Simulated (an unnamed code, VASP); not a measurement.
One calculation of BiPb2, two programs

```xyz
6
Lattice="7.4945 0.0000 0.0000 0.0000 7.4945 0.0000 0.0000 0.0000 4.7333" Properties=species:S:1:pos:R:3 pbc="T T T"
Bi    0.0000    0.0000    0.0000
Bi    3.7473    3.7473    2.3666
Pb    2.2382    2.2382    0.0000
Pb    1.5091    5.9855    2.3666
Pb    5.2563    5.2563    0.0000
Pb    5.9855    1.5091    2.3666
```

Alike in both runs: functional PBE; k mesh 4 × 4 × 4; occupations gaussian, width 0.1 eV; no spin polarisation.

The unnamed code relaxed the structure, and its values are those at the end. VASP's run is a single point on that final structure, the one shown.

```csv
,VASP,unnamed code
version,VASP 6.6.1,unnamed code
potentials or method,"VASP PAW PBE potentials, release 64 (Bi_d, Pb_d)","scalar-relativistic, plane waves, PAW"
plane-wave cutoff (eV),520,420
valence electrons in the cell,86,86
```

```csv
,VASP,unnamed code,unnamed code less VASP
gap on the k mesh at the Fermi level (eV),none,none,-
pressure (GPa),0.0,0.0,+0.05
rms of the force components (eV/Å),0.006,0.006,0.0000
```

A gap of «none» marks a metal or a gap that the smearing closes. With one functional, cell and mesh, what is left measures potentials, basis and numerics.

Spin-orbit coupling is off throughout.

Cost of the runs:

|  | unnamed code | VASP |
| --- | --- | --- |
| wall time | 110 s | not given |
| run on | 1 thread | 1 core |
| processor | Arm Neoverse V1 | Intel Xeon 6975P-C (Granite Rapids) |
| launch command | `dft run input.yaml --threads 1 --pin off --max-ram 2560MiB --backend cpu --events-out ev --progress --plain --runs-dir out` | `mpirun -np 1 vasp_std > vasp.out` |

Each run was timed once on a host shared with other jobs, which can slow it. The unnamed code's time covers its whole relaxation, of 7 steps. The unnamed code was a development build. These times show the scale of the cost.
